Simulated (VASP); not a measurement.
# Fe in VASP: notebook, part 2 of 2

VASP 6.6.1. Earlier steps stand in the parts before.

## Step 3: Single point, PBEsol, collinear spin, ferromagnetic start

INCAR

```
PREC = Accurate
ENCUT = 600
EDIFF = 1E-6
ISMEAR = -1
SIGMA = 0.05
LREAL = F
LASPH = T
NELM = 200
ALGO = Normal
ISIF = 2
LWAVE = F
LCHARG = F
ISPIN = 2
MAGMOM = 3
LORBIT = 11
LMAXMIX = 4
GGA = PS
NBANDS = 18
GGA_COMPAT = F
```

KPOINTS

```
Automatic mesh
0
Gamma
  13 13 13
```

POSCAR

```
Fe
1.0
    0.0000000000      1.9798226863      2.0036464209
    1.5278283418      0.0000000000      2.0036464209
    1.5278283418      1.9798226863      0.0000000000
Fe
1
Direct
    0.0000000000      0.0000000000      0.0000000000
```

Potentials or basis: VASP PAW PBE potentials, release 64 (Fe_sv).

Launch:

```console
$ cat potpaw_PBE.64/Fe_sv/POTCAR > POTCAR
$ mpirun -np 1 vasp_std > vasp.out
```

OUTCAR:

```text
PREC = Accurate
   ENCUT = 600
   EDIFF = 1E-6
   ISMEAR = -1
   LREAL = F
   LASPH = T
   NELM = 200
   ISIF = 2
   ISPIN = 2
   LORBIT = 11
   GGA = PS

 ion  position               nearest neighbor table
   1  0.000  0.000  0.000-

  LATTYP: Found a face centered orthorhombic cell.
 ALAT       =     3.0556566836
 B/A-ratio  =     1.2958410524
 C/A-ratio  =     1.3114342535

  Lattice vectors:

 A1 = (   0.0000000000,   1.9798226863,   2.0036464209)
 A2 = (   1.5278283418,   0.0000000000,   2.0036464209)
 A3 = (   1.5278283418,   1.9798226863,   0.0000000000)

Analysis of symmetry for initial positions (statically):
=====================================================================
 Subroutine PRICEL returns:
 Original cell was already a primitive cell.

 Routine SETGRP: Setting up the symmetry group for a
 face centered orthorhombic supercell.

 Subroutine GETGRP returns: Found  8 space group operations
 (whereof  8 operations were pure point group operations)
 out of a pool of  8 trial point group operations.

The static configuration has the point symmetry D_2h.

Analysis of symmetry for dynamics (positions and initial velocities):
=====================================================================
 Subroutine PRICEL returns:
 Original cell was already a primitive cell.

 Routine SETGRP: Setting up the symmetry group for a
 face centered orthorhombic supercell.

 Subroutine GETGRP returns: Found  8 space group operations
 (whereof  8 operations were pure point group operations)
 out of a pool of  8 trial point group operations.

The dynamic configuration has the point symmetry D_2h.

Analysis of structural, dynamic, and magnetic symmetry:
=====================================================================
 Subroutine PRICEL returns:
 Original cell was already a primitive cell.

 Routine SETGRP: Setting up the symmetry group for a
 face centered orthorhombic supercell.

 Subroutine GETGRP returns: Found  8 space group operations
 (whereof  8 operations were pure point group operations)
 out of a pool of  8 trial point group operations.

The overall configuration has the point symmetry D_2h.

 Subroutine INISYM returns: Found  8 space group operations
 (whereof  8 operations are pure point group operations),
 and found     1 'primitive' translations

----------------------------------------------------------------------------------------

                                     Primitive cell

  volume of cell :      12.1214

  direct lattice vectors                    reciprocal lattice vectors
     0.000000000  1.979822686  2.003646421    -0.327261896  0.252547869  0.249545027
     1.527828342  0.000000000  2.003646421     0.327261896 -0.252547869  0.249545027
     1.527828342  1.979822686  0.000000000     0.327261896  0.252547869 -0.249545027

  length of vectors
     2.816788393  2.519694113  2.500791337     0.482859705  0.482859705  0.482859705

  position of ions in fractional coordinates (direct lattice)
     0.000000000  0.000000000  0.000000000

  ion indices of the primitive-cell ions
   primitive index   ion index
                 1           1

----------------------------------------------------------------------------------------

 KPOINTS: Automatic mesh

Automatic generation of k-mesh.
 Grid dimensions read from file:
 generate k-points for:   13   13   13

[... 43 lines left out ...]
  0.461538  0.153846  0.000000      8.000000
 [... further k-points ...]
   k-points           NKPTS =    343   k-points in BZ     NKDIM =    343   number of bands    NBANDS=     18
   number of dos      NEDOS =    301   number of ions     NIONS =      1
   total plane-waves  NPLWV =   9600
   dimension x,y,z NGX =    24 NGY =   20 NGZ =   20
   dimension x,y,z NGXF=    48 NGYF=   40 NGZF=   40
   ions per type =               1
   NGX,Y,Z   is equivalent  to a cutoff of  14.16, 13.20, 13.30 a.u.
   NGXF,Y,Z  is equivalent  to a cutoff of  28.33, 26.39, 26.59 a.u.
 SYSTEM =  unknown system
   PREC   = accura    normal or accurate (medium, high low for compatibility)
   ISTART =      0    job   : 0-new  1-cont  2-samecut
   ICHARG =      2    charge: 1-file 2-atom 10-const
   ISPIN  =      2    spin polarized calculation?
   LNONCOLLINEAR =      F non collinear calculations
   LSORBIT =      F    spin-orbit coupling
   LASPH  =      T    aspherical Exc in radial PAW
   ENCUT  =  600.0 eV  44.10 Ry    6.64 a.u.   5.63  5.03  4.99*2*pi/ulx,y,z
   NELM   =    200;   NELMIN=  2; NELMDL= -5     # of ELM steps
   EDIFF  = 0.1E-05   stopping-criterion for ELM
   LREAL  =      F    real-space projection
   EDIFFG = 0.1E-04   stopping-criterion for IOM
   NSW    =      0    number of steps for IOM
   IBRION =     -1    ionic relax: 0-MD 1-quasi-New 2-CG
   NFREE  =      0    steps in history (QN), initial steepest desc. (CG)
   ISIF   =      2    stress and relaxation
   ISYM   =      2    0-nonsym 1-usesym 2-fastsym
   POTIM  = 0.5000    time-step for ionic-motion
   TEBEG  =    0.0;   TEEND  =   0.0 temperature during run
   PSTRESS=    0.0 pullay stress
   NELECT =      16.0000    total number of electrons
   NUPDOWN=      -1.0000    fix difference up-down
   EMIN   =  10.00;   EMAX   =-10.00  energy-range for DOS
   EFERMI =   0.00;   METHOD = LEGACY
   ISMEAR =    -1;   SIGMA  =   0.05  broadening in eV -4-tet -1-fermi 0-gaus
   EFERMI_NEDOS =   21; number of points for ismear=-14 and -15
   IALGO  =     38    algorithm
   IMIX   =      4    mixing-type and parameters
     AMIX     =   0.40;   BMIX     =  1.00
     AMIX_MAG =   1.60;   BMIX_MAG =  1.00
  volume/ion in A,a.u.               =      12.12        81.80
  Fermi-wavevector in a.u.,A,eV,Ry     =   1.795826  3.393618 43.878651  3.224990
  Thomas-Fermi vector in A             =   2.857498
   LORBIT       =     11    0 simple, 1 ext, 2 COOP (PROOUT), +10 PAW based schemes
   GGA     = PS    functional components
   LHFCALC =     F    Hartree Fock is set to
   AEXX    =    0.0000 exact exchange contribution
   IVDW    =     0    specifies the selected vdW correction
   LEPSILON=     F    determine dielectric tensor
   LRPA    =     F    only Hartree local field effects (RPA)
 spin polarized calculation
  energy-cutoff  :      600.00
  volume of cell :       12.12
 maximum number of plane-waves:       418
   NGX = 11   NGY = 11   NGZ =  9

 number of electron      16.0000003 magnetization       2.3248710

 Free energy of the ion-electron system (eV)
  ---------------------------------------------------
  ext. energy  EPLUGINS =         0.00000000
  ---------------------------------------------------
  free energy    TOTEN  =        -8.92908335 eV

  energy without entropy =       -8.91918348  energy(sigma->0) =       -8.92413342

 E-fermi :  10.9238     XC(G=0): -13.5021

 val. band max:       10.9221152749   @ k =  -0.1538   0.3846   0.2308
 cond. band min:      10.9257903964   @ k =   0.1538   0.3846   0.0769
 fundamental gap:      0.0036751215
 Fermi energy:        10.9237763575

 spin component 1

 k-point     1 :       0.0000    0.0000    0.0000
  band No.  band energies     occupation
      1     -76.8284      1.00000
      2     -42.7998      1.00000
      3     -42.7886      1.00000
      4     -42.7806      1.00000
      5       2.7210      1.00000
      6       8.5774      1.00000
[... 493 lines left out ...]
     17      47.9528      0.00000
     18      49.5357      0.00000

 [... further k-points ...]

 spin component 2

 k-point     1 :       0.0000    0.0000    0.0000
  band No.  band energies     occupation
      1     -74.0701      1.00000
      2     -40.0844      1.00000
      3     -40.0801      1.00000
      4     -40.0785      1.00000
      5       2.9694      1.00000
      6      10.5764      0.99904
[... 493 lines left out ...]
     17      48.2125      0.00000
     18      50.1535      0.00000

 [... further k-points ...]
[... 5 lines left out ...]
  --------------------------------------------------------------------------------------
  -------------------------------------------------------------------------------------
  Total       -1.8678283     -1.3964718     -1.5013888      0.0000000      0.0000000      0.0000000
  in kB     -246.8855047   -184.5826243   -198.4503203      0.0000000      0.0000000      0.0000000
  external PRESSURE =    -209.9728164 kB  Pullay stress =       0.0000000 kB

 VOLUME and BASIS-vectors are now :
 -----------------------------------------------------------------------------
  energy-cutoff  :      600.00
  volume of cell :       12.12
      direct lattice vectors                 reciprocal lattice vectors
     0.000000000  1.979822686  2.003646421    -0.327261896  0.252547869  0.249545027
     1.527828342  0.000000000  2.003646421     0.327261896 -0.252547869  0.249545027
     1.527828342  1.979822686  0.000000000     0.327261896  0.252547869 -0.249545027

 POSITION                                       TOTAL-FORCE (eV/Angst)
 -----------------------------------------------------------------------------------
      0.00000      0.00000      0.00000         0.000000      0.000000      0.000000
 -----------------------------------------------------------------------------------
    total drift:                                0.000000      0.000000      0.000000

  FREE ENERGIE OF THE ION-ELECTRON SYSTEM (eV)
  ---------------------------------------------------
  free  energy   TOTEN  =        -8.9290833518 eV

  energy  without entropy=       -8.9191834794  energy(sigma->0) =       -8.92413342

 total charge

# of ion       s       p       d       tot
------------------------------------------
    1        2.178   6.024   5.502  13.703

 magnetization (x)

# of ion       s       p       d       tot
------------------------------------------
    1       -0.002  -0.007   2.325   2.316
```

Wall time 47 s (1 thread of Intel Xeon 6975P-C (Granite Rapids), shared host); peak memory 0.24 GiB.

What came out:

| Quantity | Value |
| --- | --- |
| Free energy | -8.9291 eV |
| Pressure | -21.0 GPa |
| Net moment | 2.32 μB per cell |
| Site moments | Fe +2.32 μB |
| Valence electrons inside the program's atomic spheres | Fe 13.70 |

Caveat: the PAW data sets were made with another functional, which shifts forces and pressure a little.

## Step 4: Single point, LDA, collinear spin, ferromagnetic start

INCAR

```
  PREC = Accurate
  ENCUT = 600
  EDIFF = 1E-6
  ISMEAR = -1
  SIGMA = 0.05
  LREAL = False
  LASPH = True
  NELM = 200
  ALGO = Normal
  ISIF = 2
  LWAVE = False
  LCHARG = True
  ISPIN = 2
  MAGMOM = 3
  LORBIT = 11
  LMAXMIX = 4
  GGA = CA
  LELF = True
  LVHAR = True
  NBANDS = 18
  GGA_COMPAT = False
```

KPOINTS

```
regular mesh
0
Gamma
  13 13 13
```

POSCAR is that of step 3.

Potentials or basis: VASP PAW LDA potentials, release 64 (Fe_sv).

Launch:

```console
$ cat potpaw_LDA.64/Fe_sv/POTCAR > POTCAR
$ mpirun -np 1 vasp_std > vasp.out
```

OUTCAR:

```text
PREC = Accurate
   ENCUT = 600
   EDIFF = 1E-6
   ISMEAR = -1
   LREAL = False
   LASPH = True
   NELM = 200
   ISIF = 2
   ISPIN = 2
   LORBIT = 11
   GGA = CA

 ion  position               nearest neighbor table
   1  0.000  0.000  0.000-

  LATTYP: Found a face centered orthorhombic cell.
 ALAT       =     3.0556566836
 B/A-ratio  =     1.2958410524
 C/A-ratio  =     1.3114342535

  Lattice vectors:

 A1 = (   0.0000000000,   1.9798226863,   2.0036464209)
 A2 = (   1.5278283418,   0.0000000000,   2.0036464209)
 A3 = (   1.5278283418,   1.9798226863,   0.0000000000)

Analysis of symmetry for initial positions (statically):
=====================================================================
 Subroutine PRICEL returns:
 Original cell was already a primitive cell.

 Routine SETGRP: Setting up the symmetry group for a
 face centered orthorhombic supercell.

 Subroutine GETGRP returns: Found  8 space group operations
 (whereof  8 operations were pure point group operations)
 out of a pool of  8 trial point group operations.

The static configuration has the point symmetry D_2h.

Analysis of symmetry for dynamics (positions and initial velocities):
[... 179 lines left out ...]
 k-point     1 :       0.0000    0.0000    0.0000
  band No.  band energies     occupation
      1     -76.2593      1.00000
      2     -42.6155      1.00000
      3     -42.6144      1.00000
      4     -42.6063      1.00000
      5       2.5017      1.00000
      6       8.4027      1.00000
[... 493 lines left out ...]
     17      47.6778      0.00000
     18      49.2499      0.00000

 [... further k-points ...]

 spin component 2

 k-point     1 :       0.0000    0.0000    0.0000
  band No.  band energies     occupation
      1     -73.8227      1.00000
      2     -40.2415      1.00000
      3     -40.2384      1.00000
      4     -40.2344      1.00000
      5       2.8619      1.00000
      6      10.1832      0.99998
[... 493 lines left out ...]
     17      48.0545      0.00000
     18      49.8611      0.00000

 [... further k-points ...]
[... 5 lines left out ...]
  --------------------------------------------------------------------------------------
  -------------------------------------------------------------------------------------
  Total       -2.5710942     -2.0555702     -2.1492287      0.0000000      0.0000000      0.0000000
  in kB     -339.8416744   -271.7008204   -284.0803983      0.0000000      0.0000000      0.0000000
  external PRESSURE =    -298.5409644 kB  Pullay stress =       0.0000000 kB

 VOLUME and BASIS-vectors are now :
 -----------------------------------------------------------------------------
  energy-cutoff  :      600.00
  volume of cell :       12.12
      direct lattice vectors                 reciprocal lattice vectors
     0.000000000  1.979822686  2.003646421    -0.327261896  0.252547869  0.249545027
     1.527828342  0.000000000  2.003646421     0.327261896 -0.252547869  0.249545027
     1.527828342  1.979822686  0.000000000     0.327261896  0.252547869 -0.249545027

 POSITION                                       TOTAL-FORCE (eV/Angst)
 -----------------------------------------------------------------------------------
      0.00000      0.00000      0.00000        -0.000000      0.000000      0.000000
 -----------------------------------------------------------------------------------
    total drift:                                0.000000      0.000000      0.000000

  FREE ENERGIE OF THE ION-ELECTRON SYSTEM (eV)
  ---------------------------------------------------
  free  energy   TOTEN  =        -9.1173515100 eV

  energy  without entropy=       -9.1071076807  energy(sigma->0) =       -9.11222960

 total charge

# of ion       s       p       d       tot
------------------------------------------
    1        2.178   6.021   5.518  13.718

 magnetization (x)

# of ion       s       p       d       tot
------------------------------------------
    1       -0.002  -0.004   2.183   2.177
```

OSZICAR:

```text
N       E                     dE             d eps       ncg     rms          rms(c)
DAV:   1     0.211147715088E+03    0.21115E+03   -0.94405E+03 25738   0.141E+03
DAV:   2    -0.135504749847E+01   -0.21250E+03   -0.19660E+03 24966   0.428E+02
DAV:   3    -0.101819830156E+02   -0.88269E+01   -0.87103E+01 29270   0.105E+02
DAV:   4    -0.103086100627E+02   -0.12663E+00   -0.12660E+00 29062   0.128E+01
DAV:   5    -0.103117097860E+02   -0.30997E-02   -0.30996E-02 28960   0.208E+00    0.127E+01
DAV:   6    -0.936392666597E+01    0.94778E+00   -0.32419E+00 26908   0.520E+01    0.124E+01
DAV:   7    -0.913330289467E+01    0.23062E+00   -0.61910E-01 27284   0.210E+01    0.466E+00
DAV:   8    -0.912423145369E+01    0.90714E-02   -0.10976E-02 27668   0.137E+00    0.115E+00
DAV:   9    -0.911764916792E+01    0.65823E-02   -0.31433E-03 35494   0.102E+00    0.298E-01
DAV:  10    -0.911733436283E+01    0.31481E-03   -0.95082E-04 27352   0.734E-01    0.575E-02
DAV:  11    -0.911734693038E+01   -0.12568E-04   -0.12059E-05 30056   0.684E-02    0.343E-02
DAV:  12    -0.911735053791E+01   -0.36075E-05   -0.16578E-06 22636   0.201E-02    0.153E-02
DAV:  13    -0.911735150997E+01   -0.97206E-06   -0.34795E-07 14342   0.127E-02
   1 F= -.91173515E+01 E0= -.91122296E+01  d E =-.102438E-01  mag=     2.2181
```

stdout:

```text
POSCAR found type information on POSCAR Fe
 POSCAR found :  1 types and       1 ions
 scaLAPACK will be used
 LDA part: xc-table for (Slater(with rela. corr.)+CA(PZ))
 , standard interpolation
 POSCAR, INCAR and KPOINTS ok, starting setup
 FFT: planning ... GRIDC
 FFT: planning ... GRID_SOFT
 FFT: planning ... GRID
 WAVECAR not read
 entering main loop
```

It took 80 s on 1 thread of Intel Xeon Platinum 8488C (Sapphire Rapids), shared host; peak memory 0.23 GiB.

Results:

| Item | Value |
| --- | --- |
| Free energy | -9.1174 eV |
| Pressure | -29.9 GPa |
| Net moment | 2.22 μB per cell |
| Site moments | Fe +2.18 μB |
| Valence electrons inside the program's atomic spheres | Fe 13.72 |

Stress tensor (GPa, compression positive):
```
-33.98   0.00   0.00
  0.00 -27.17   0.00
  0.00   0.00 -28.41
```

Levels at points of the mesh, in eV from the Fermi level:
Spin up:
```
           k point  band 6  band 7  band 8  band 9  band 10  band 11  band 12  band 13
(0.00, 0.00, 0.00)   -2.32   -2.23   -1.90   -1.17    -0.79    22.70    24.12    24.36
```
Spin down:
```
           k point  band 5  band 6  band 7  band 8  band 9  band 10
(0.00, 0.00, 0.00)   -7.86   -0.54   -0.41    0.02    1.06     1.58
```

## Step 5: Single point, PBEsol, collinear spin, ferromagnetic start (the cell strained at random)

INCAR

```
ALGO     = Fast           # electronic algorithm
EDIFF    = 1E-6           # SCF threshold, eV
ENCUT    = 520            # plane-wave cutoff, eV
GGA      = PS             # functional
ISIF     = 2              # what is computed and relaxed
ISMEAR   = -1             # smearing method
ISPIN    = 2              # spin polarisation
LASPH    = T              # aspherical terms in the spheres
LCHARG   = T              # write CHGCAR
LELF     = T              # ELF
LMAXMIX  = 4              # l up to which the mixer works
LORBIT   = 11             # projections on sites
LREAL    = F              # projectors in reciprocal space
LVHAR    = T            
LWAVE    = F              # write WAVECAR
MAGMOM   = 3              # initial moments
NBANDS   = 14             # bands
NELM     = 150            # most SCF steps
PREC     = Accurate       # precision mode
SIGMA    = 0.05           # smearing width, eV
```

KPOINTS

```
k-points
0
Gamma
  13 13 13
```

POSCAR

```
Fe
1.0
    0.0226590000      1.9506370000      1.9837110000
    1.5405890000      0.0377440000      1.9636940000
    1.5343760000      1.9255840000      0.0420320000
Fe
1
Direct
    0.0014630000     -0.0106580000      0.0032310000
```

Potentials or basis: VASP PAW PBE potentials, release 64 (Fe).

Launch:

```console
$ cat potpaw_PBE.64/Fe/POTCAR > POTCAR
$ mpirun -np 1 vasp_std > vasp.out
```

Wall time 8.3 min (1 thread of Intel Xeon 8259CL, shared host); peak memory 0.37 GiB.

The run converged. Its results:

| Quantity | Value |
| --- | --- |
| Free energy | -8.8657 eV |
| Pressure | -9.3 GPa |
| Net moment | 2.23 μB per cell |
| Site moments | Fe +2.21 μB |
| Valence electrons inside the program's atomic spheres | Fe 7.26 |

Stress tensor (GPa, compression positive):
```
-15.76  -0.85  -1.03
 -0.85  -4.94  -2.60
 -1.03  -2.60  -7.18
```

Levels at points of the mesh, in eV from the Fermi level:
Spin up:
| k point | band 2 | band 3 | band 4 | band 5 | band 6 | band 7 | band 8 | band 9 |
| --- | --- | --- | --- | --- | --- | --- | --- | --- |
| (0.00, 0.00, 0.00) | -2.58 | -2.34 | -1.95 | -1.43 | -0.89 | 23.36 | 25.00 | 26.04 |
Spin down:
```
           k point  band 1  band 2  band 3  band 4  band 5  band 6  band 7  band 8
(0.00, 0.00, 0.00)   -8.26   -0.73   -0.41    0.19    1.07    1.89   23.26   24.99
```

Caveat: the cell differs from its parent crystal (the cell strained at random); the PAW data sets were made with another functional, which shifts forces and pressure a little.

## Step 6: Overview

```csv
level,potentials or basis,cell,cutoff (eV),second run,gap on the mesh (eV),pressure (GPa),moment (μB)
PBEsol,"VASP PAW PBE potentials, release 64 (Fe_sv)","a = 2.817, b = 2.520, c = 2.501 Å, angles 68.3, 56.2, 55.6°, 1 atom",600,valence_matched,none,-21.0,2.32
LDA,"VASP PAW LDA potentials, release 64 (Fe_sv)","a = 2.817, b = 2.520, c = 2.501 Å, angles 68.3, 56.2, 55.6°, 1 atom",600,valence_matched,none,-29.9,2.22
PBEsol,"VASP PAW PBE potentials, release 64 (Fe)","a = 2.782, b = 2.496, c = 2.463 Å, angles 65.8, 55.6, 54.8°, 1 atom",520,-,none,-9.3,2.23
```

Alike in all rows: task single point; spin collinear, ferromagnetic start; k mesh 13 × 13 × 13; smearing fermi-dirac 0.05 eV.

Caveats: the PAW data sets were made with another functional, which shifts forces and pressure a little (some runs).

Total energies depend on the potentials used, so only differences within one code and one set of settings carry meaning.
